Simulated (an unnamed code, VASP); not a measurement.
## Nb: VASP beside the unnamed code

```xyz
8
Lattice="5.2900 0.0000 0.0000 0.0000 5.2900 0.0000 0.0000 0.0000 5.2900" Properties=species:S:1:pos:R:3 pbc="T T T"
Nb    2.6450    2.6450    2.6450
Nb    0.0000    0.0000    0.0000
Nb    1.3225    0.0000    2.6450
Nb    2.6450    1.3225    0.0000
Nb    2.6450    3.9675    0.0000
Nb    3.9675    0.0000    2.6450
Nb    0.0000    2.6450    3.9675
Nb    0.0000    2.6450    1.3225
```

Alike in both runs: task relaxation of cell and atoms; functional PBEsol; k mesh 4 × 4 × 4; occupations gaussian, width 0.1 eV; no spin polarisation.

|  | VASP | unnamed code |
| --- | --- | --- |
| version | VASP 6.6.1 | unnamed code |
| potentials or method | VASP PAW PBE potentials, release 64 (Nb_sv) | scalar-relativistic, plane waves, PAW |
| plane-wave cutoff (eV) | 600 | 420 |
| valence electrons in the cell | 104 | 104 |

The unnamed code gave:

| Item | Value |
| --- | --- |
| gap on the k mesh at the Fermi level, each at its own relaxed structure (eV) | none |
| relaxed volume (Å³/atom) | 17.92 |
| relaxed length of the cell vector where the two differ most in proportion (Å) | 5.233 |

Problem. Estimate VASP's values.

Solution. gap on the k mesh at the Fermi level, each at its own relaxed structure (eV): none; relaxed volume (Å³/atom): 17.91; relaxed length of the cell vector where the two differ most in proportion (Å): 5.233.

VASP's potentials were made for PBE, not for PBEsol. A gap of «none» marks a metal or a gap that the smearing closes.
